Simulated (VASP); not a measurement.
# Ga (C2/m) in VASP: single point with LDA

Aim: the single point of Ga with LDA.

All numbers are computed with VASP 6.6.1; they aren't measurements. Logs are shortened: lines on timing, memory, paths and dates and some standing lists are left out, and cuts for length are marked.

## 1. The cell of the first run

Symmetry: C2/m, No. 12, monoclinic system. Conventional cell: a = 7.565 Å, b = 4.430 Å, c = 4.420 Å, α = 90.00°, β = 91.48°, γ = 90.00°. Within 3.2 Å of Ga (site symmetry m) lie 7 Ga at 2.46 to 2.75 Å. Ga (site symmetry m) has 7 Ga at 2.49 to 2.73 Å within 3.3 Å.

## 2. Single point, LDA

INCAR reads:

```
SYSTEM = Ga
ALGO = Fast
EDIFF = 1E-6
ENCUT = 520
GGA = CA
ISIF = 2
ISMEAR = 0
LASPH = .TRUE.
LCHARG = .FALSE.
LREAL = .FALSE.
LWAVE = .FALSE.
NBANDS = 62
NELM = 80
PREC = Accurate
SIGMA = 0.1
```

KPOINTS reads:

```
k-points
0
G
  4 4 18
  0 0 0
```

POSCAR reads:

```
Ga
1.0
    8.8597242146      0.0000000000      0.0000000000
    0.0000000000      8.8597242146      0.0000000000
    3.2788014337      2.2149310536      1.8864322541
Ga
8
Direct
    0.5843579740      0.1201867581      0.5192529674
    0.5843579740      0.6201867581      0.5192529674
    0.0843579740      0.9641712159      0.1433151365
    0.0843579740      0.4641712159      0.1433151365
    0.4156420260      0.8798132419      0.4807470326
    0.4156420260      0.3798132419      0.4807470326
    0.9156420260      0.0358287841      0.8566848635
    0.9156420260      0.5358287841      0.8566848635
```

Potentials or basis: VASP PAW LDA potentials, release 64 (Ga_d).

Launch:

```sh
> cat potpaw_LDA.64/Ga_d/POTCAR > POTCAR
> mpirun -np 1 vasp_std > vasp.out
```

OUTCAR:

```text
SYSTEM = Ga
   EDIFF = 1E-6
   ENCUT = 520
   GGA = CA
   ISIF = 2
   ISMEAR = 0
   LASPH = .TRUE.
   LREAL = .FALSE.
   NELM = 80
   PREC = Accurate

 ion  position               nearest neighbor table
   1  0.584  0.120  0.519-   5 2.46   4 2.60   7 2.66   8 2.66   3 2.66   5 2.75   6 2.75
   2  0.584  0.620  0.519-   6 2.46   3 2.60   8 2.66   7 2.66   4 2.66   6 2.75   5 2.75
   3  0.084  0.964  0.143-   7 2.49   2 2.60   5 2.66   6 2.66   1 2.66   7 2.73   8 2.73
   4  0.084  0.464  0.143-   8 2.49   1 2.60   6 2.66   5 2.66   2 2.66   8 2.73   7 2.73
   5  0.416  0.880  0.481-   1 2.46   8 2.60   3 2.66   4 2.66   7 2.66   1 2.75   2 2.75
   6  0.416  0.380  0.481-   2 2.46   7 2.60   4 2.66   3 2.66   8 2.66   2 2.75   1 2.75
   7  0.916  0.036  0.857-   3 2.49   6 2.60   1 2.66   2 2.66   5 2.66   3 2.73   4 2.73
   8  0.916  0.536  0.857-   4 2.49   5 2.60   2 2.66   1 2.66   6 2.66   4 2.73   3 2.73

  LATTYP: Found a triclinic cell.
 ALAT       =     4.3835014615
 B/A-ratio  =     1.4275417045
 C/A-ratio  =     1.4275417045
 COS(alpha) =     0.0022832912
 COS(beta)  =     0.3419897560
 COS(gamma) =     0.3734108429

  Lattice vectors:

 A1 = (   3.2788014337,   2.2149310536,   1.8864322541)
 A2 = (   2.3021213472,   4.4298621074,  -3.7728645082)
 A3 = (  -2.3021213472,   4.4298621072,   3.7728645082)

Analysis of symmetry for initial positions (statically):
=====================================================================
 Subroutine PRICEL returns following result:

  LATTYP: Found a base centered monoclinic cell.
 ALAT       =     7.5654915216
 B/A-ratio  =     0.5855352682
 C/A-ratio  =     0.5841998436
 COS(beta)  =    -0.0257760631

  Lattice vectors:

 A1 = (  -3.2788014337,  -2.2149310536,  -1.8864322541)
 A2 = (  -3.2788014337,   2.2149310537,  -1.8864322541)
 A3 = (   2.3021213472,   0.0000000001,  -3.7728645082)

   2 primitive cells build up your supercell.

 Routine SETGRP: Setting up the symmetry group for a
 triclinic supercell.

 Subroutine GETGRP returns: Found  2 space group operations
 (whereof  2 operations were pure point group operations)
 out of a pool of  2 trial point group operations.

The static configuration has the point symmetry S_2 .

Analysis of symmetry for dynamics (positions and initial velocities):
=====================================================================
 Subroutine PRICEL returns following result:

  LATTYP: Found a base centered monoclinic cell.
 ALAT       =     7.5654915216
 B/A-ratio  =     0.5855352682
 C/A-ratio  =     0.5841998436
 COS(beta)  =    -0.0257760631

  Lattice vectors:

 A1 = (  -3.2788014337,  -2.2149310536,  -1.8864322541)
 A2 = (  -3.2788014337,   2.2149310537,  -1.8864322541)
 A3 = (   2.3021213472,   0.0000000001,  -3.7728645082)

   2 primitive cells build up your supercell.

 Routine SETGRP: Setting up the symmetry group for a
 triclinic supercell.

 Subroutine GETGRP returns: Found  2 space group operations
 (whereof  2 operations were pure point group operations)
 out of a pool of  2 trial point group operations.

The dynamic configuration has the point symmetry S_2 .

 Subroutine INISYM returns: Found  2 space group operations
 (whereof  2 operations are pure point group operations),
 and found     2 'primitive' translations

----------------------------------------------------------------------------------------

                                     Primitive cell

  volume of cell :      74.0375

  direct lattice vectors                    reciprocal lattice vectors
    -3.278801434 -2.214931054 -1.886432254    -0.112870330 -0.225740661 -0.068871065
    -3.278801434  2.214931054 -1.886432254    -0.112870330  0.225740661 -0.068871065
     2.302121347  0.000000000 -3.772864508     0.112870330  0.000000000 -0.196179534

  length of vectors
     4.383501462  4.383501462  4.419758963     0.261613801  0.261613801  0.226331883

  position of ions in fractional coordinates (direct lattice)
     0.656015542  0.656015542  0.584357974
     0.843984458  0.843984458  0.084357974
     0.343984458  0.343984458  0.415642026
     0.156015542  0.156015542  0.915642026

  ion indices of the primitive-cell ions
   primitive index   ion index
                 1           1
                 2           3
                 3           5
                 4           7

----------------------------------------------------------------------------------------

 KPOINTS: k-points

Automatic generation of k-mesh.
 Grid dimensions read from file:
 generate k-points for:    4    4   18

 Generating k-lattice:

  Cartesian coordinates                     Fractional coordinates (reciprocal lattice)
     0.028217583  0.000000000 -0.049044884     0.250000000  0.000000000  0.000000000
     0.000000000  0.028217583 -0.033131325     0.000000000  0.250000000  0.000000000
     0.000000000  0.000000000  0.029450067     0.000000000  0.000000000  0.055555556

  Length of vectors
     0.056582971  0.043519153  0.029450067

  Shift w.r.t. Gamma in fractional coordinates (k-lattice)
     0.000000000  0.000000000  0.000000000

 Subroutine IBZKPT returns following result:
 ===========================================

 Found    148 irreducible k-points:

 Following reciprocal coordinates:
            Coordinates               Weight
  0.000000  0.000000  0.000000      1.000000
  0.250000  0.000000  0.000000      2.000000
  0.500000  0.000000  0.000000      1.000000
  0.000000  0.250000  0.000000      2.000000
  0.250000  0.250000  0.000000      2.000000
  0.500000  0.250000  0.000000      2.000000
[... 16 lines left out ...]
  0.000000 -0.250000  0.055556      2.000000
  0.250000 -0.250000  0.055556      2.000000
 [... further k-points ...]
   k-points           NKPTS =    148   k-points in BZ     NKDIM =    148   number of bands    NBANDS=     62
   number of dos      NEDOS =    301   number of ions     NIONS =      8
   total plane-waves  NPLWV = 176400
   dimension x,y,z NGX =    70 NGY =   70 NGZ =   36
   dimension x,y,z NGXF=   140 NGYF=  140 NGZF=   72
   ions per type =               8
   NGX,Y,Z   is equivalent  to a cutoff of  13.13, 13.13, 13.65 a.u.
   NGXF,Y,Z  is equivalent  to a cutoff of  26.27, 26.27, 27.31 a.u.
 SYSTEM =  Ga
   PREC   = accura    normal or accurate (medium, high low for compatibility)
   ISTART =      0    job   : 0-new  1-cont  2-samecut
   ICHARG =      2    charge: 1-file 2-atom 10-const
   ISPIN  =      1    spin polarized calculation?
   LNONCOLLINEAR =      F non collinear calculations
   LSORBIT =      F    spin-orbit coupling
   LASPH  =      T    aspherical Exc in radial PAW
   ENCUT  =  520.0 eV  38.22 Ry    6.18 a.u.  16.47 16.47  8.15*2*pi/ulx,y,z
   NELM   =     80;   NELMIN=  2; NELMDL= -5     # of ELM steps
   EDIFF  = 0.1E-05   stopping-criterion for ELM
   LREAL  =      F    real-space projection
   EDIFFG = 0.1E-04   stopping-criterion for IOM
   NSW    =      0    number of steps for IOM
   IBRION =     -1    ionic relax: 0-MD 1-quasi-New 2-CG
   NFREE  =      0    steps in history (QN), initial steepest desc. (CG)
   ISIF   =      2    stress and relaxation
   ISYM   =      2    0-nonsym 1-usesym 2-fastsym
   POTIM  = 0.5000    time-step for ionic-motion
   TEBEG  =    0.0;   TEEND  =   0.0 temperature during run
   PSTRESS=    0.0 pullay stress
   NELECT =     104.0000    total number of electrons
   NUPDOWN=      -1.0000    fix difference up-down
   EMIN   =  10.00;   EMAX   =-10.00  energy-range for DOS
   EFERMI =   0.00;   METHOD = LEGACY
   ISMEAR =     0;   SIGMA  =   0.10  broadening in eV -4-tet -1-fermi 0-gaus
   EFERMI_NEDOS =   21; number of points for ismear=-14 and -15
   IALGO  =     68    algorithm
   IMIX   =      4    mixing-type and parameters
     AMIX     =   0.40;   BMIX     =  1.00
     AMIX_MAG =   1.60;   BMIX_MAG =  1.00
  volume/ion in A,a.u.               =      18.51       124.91
  Fermi-wavevector in a.u.,A,eV,Ry     =   1.455209  2.749946 28.812154  2.117634
  Thomas-Fermi vector in A             =   2.572270
   LORBIT       =      0    0 simple, 1 ext, 2 COOP (PROOUT), +10 PAW based schemes
   GGA     = CA    functional components
   LHFCALC =     F    Hartree Fock is set to
   AEXX    =    0.0000 exact exchange contribution
   IVDW    =     0    specifies the selected vdW correction
   LEPSILON=     F    determine dielectric tensor
   LRPA    =     F    only Hartree local field effects (RPA)
 non-spin polarized calculation
 RMM-DIIS sequential band-by-band and
 Gauss-broadening in eV      SIGMA  =   0.10
  energy-cutoff  :      520.00
  volume of cell :      148.07
 maximum number of plane-waves:      4020
 NGX is ok and might be reduce to    70

 number of electron     103.9999995 magnetization

 Free energy of the ion-electron system (eV)
  ---------------------------------------------------
  ext. energy  EPLUGINS =         0.00000000
  ---------------------------------------------------
  free energy    TOTEN  =       -28.81438333 eV

  energy without entropy =      -28.80495695  energy(sigma->0) =      -28.80967014

 E-fermi :   5.3014     XC(G=0): -11.2581

 val. band max:        5.2963707419   @ k =  -0.2500  -0.2500   0.2222
 cond. band min:       5.3044752497   @ k =   0.2500  -0.2500   0.3889
 fundamental gap:      0.0081045078
 Fermi energy:         5.3013705416

 k-point     1 :       0.0000    0.0000    0.0000
  band No.  band energies     occupation
      1     -10.0496      2.00000
      2     -10.0426      2.00000
      3     -10.0418      2.00000
      4     -10.0353      2.00000
      5     -10.0044      2.00000
      6      -9.9976      2.00000
[... 54 lines left out ...]
     61      12.2496      0.00000
     62      12.9195      0.00000

 k-point     2 :       0.2500    0.0000    0.0000
  band No.  band energies     occupation
      1     -10.0492      2.00000
      2     -10.0425      2.00000
      3     -10.0382      2.00000
      4     -10.0157      2.00000
      5     -10.0066      2.00000
      6     -10.0060      2.00000
[... 54 lines left out ...]
     61       9.3483      0.00000
     62       9.7245      0.00000

 k-point     3 :       0.5000    0.0000    0.0000
  band No.  band energies     occupation
      1     -10.0376      2.00000
      2     -10.0365      2.00000
      3     -10.0229      2.00000
      4     -10.0079      2.00000
      5     -10.0026      2.00000
      6      -9.9992      2.00000
[... 1354 lines left out ...]
     61      10.4980      0.00000
     62      10.5391      0.00000

 k-point    24 :       0.2500   -0.2500    0.0556
  band No.  band energies     occupation
      1     -10.0578      2.00000
      2     -10.0566      2.00000
      3     -10.0497      2.00000
      4     -10.0296      2.00000
      5     -10.0028      2.00000
      6     -10.0002      2.00000
[... 54 lines left out ...]
     61      10.8190      0.00000
     62      11.2954      0.00000

 [... further k-points ...]

------------------------ aborting loop because EDIFF is reached ----------------------------------------

  FORCE on cell =-STRESS in cart. coord.  units (eV):
  Direction    XX          YY          ZZ          XY          YZ          ZX
  --------------------------------------------------------------------------------------
  -------------------------------------------------------------------------------------
  Total       -2.0961542      0.2146987      1.0421218     -0.0131744      0.1328241      0.0462379
  in kB      -22.6804772      2.3230492     11.2758019     -0.1425475      1.4371623      0.5002965
  external PRESSURE =      -3.0272087 kB  Pullay stress =       0.0000000 kB

 VOLUME and BASIS-vectors are now :
 -----------------------------------------------------------------------------
  energy-cutoff  :      520.00
  volume of cell :      148.07
      direct lattice vectors                 reciprocal lattice vectors
     8.859724215  0.000000000  0.000000000     0.112870330  0.000000000 -0.196179534
     0.000000000  8.859724215  0.000000000     0.000000000  0.112870330 -0.132525300
     3.278801434  2.214931054  1.886432254     0.000000000  0.000000000  0.530101199

 POSITION                                       TOTAL-FORCE (eV/Angst)
 -----------------------------------------------------------------------------------
      6.87978      2.21493      0.97954        -0.021714     -0.005640      0.101063
      6.87978      6.64479      0.97954        -0.021714     -0.005640      0.101063
      1.21729      8.85972      0.27035        -0.102577      0.001084     -0.125733
      1.21729      4.42986      0.27035        -0.102577      0.001084     -0.125733
      5.25875      8.85972      0.90690         0.021714      0.005640     -0.101063
      5.25875      4.42986      0.90690         0.021714      0.005640     -0.101063
     10.92124      2.21493      1.61608         0.102577     -0.001084      0.125733
     10.92124      6.64479      1.61608         0.102577     -0.001084      0.125733
 -----------------------------------------------------------------------------------
    total drift:                               -0.000000     -0.000000     -0.000000

  FREE ENERGIE OF THE ION-ELECTRON SYSTEM (eV)
  ---------------------------------------------------
  free  energy   TOTEN  =       -28.8143833271 eV

  energy  without entropy=      -28.8049569450  energy(sigma->0) =      -28.80967014
```

Run time: 60 min. Hardware: 1 thread of Intel Xeon Platinum 8375C at 2.90GHz (Ice Lake), shared host; peak memory 0.95 GiB.

Results:

| Item | Value |
| --- | --- |
| Free energy | -28.8144 eV |
| Pressure | -0.3 GPa |
| Largest force | 0.162 eV/Å |
| Band gap on the k mesh | zero (bands 52 and 53 overlap by 1.40 eV) |

Forces in eV/Å, atoms in the order of the input:
```
Ga  -0.022 -0.006  0.101
Ga  -0.022 -0.006  0.101
Ga  -0.103  0.001 -0.126
Ga  -0.103  0.001 -0.126
Ga   0.022  0.006 -0.101
Ga   0.022  0.006 -0.101
Ga   0.103 -0.001  0.126
Ga   0.103 -0.001  0.126
```
